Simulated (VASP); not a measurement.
MoS2:

```
CELL_PARAMETERS angstrom
1.58000 0.91221 6.15000
-1.58000 0.91221 6.15000
0.00000 -1.82443 6.15000
ATOMIC_POSITIONS crystal
Mo 0.00000 0.00000 0.00000
S 0.25000 0.25000 0.25000
S 0.41700 0.41700 0.41700
```

Base run:

| Item | Value |
| --- | --- |
| Program | VASP 6.6.1 |
| Functional | PBE |
| Potentials or basis | VASP PAW PBE potentials, release 64 (Mo_sv, S) |
| Cutoff | 500 eV |
| k mesh | 6 × 6 × 6 |
| Occupations | gaussian, width 0.15 eV |
| Spin | no spin polarisation |

Its results: band gap on the k mesh 0.94 eV (least direct gap 1.71 eV); pressure 5.2 GPa; largest force 0.512 eV/Å.

Q: The run is repeated on the same cell with these changes: k mesh from 6 × 6 × 6 to 8 × 8 × 8. What comes out?

A: Band gap on the k mesh 1.04 eV (least direct gap 2.03 eV); pressure 5.2 GPa; largest force 0.507 eV/Å.

Caveats: the cell stands under pressure.

A k mesh can miss the band edges.

Run times: of two timed runs behind this (PBE single point; inputs of 3 atoms), the shorter took 96 s of wall time and the longer 4.2 min, on one MPI rank of AMD EPYC 7R43 (Zen 3). Launch command: `mpirun -np 1 vasp_std > vasp.out`. The hosts were shared with other jobs.
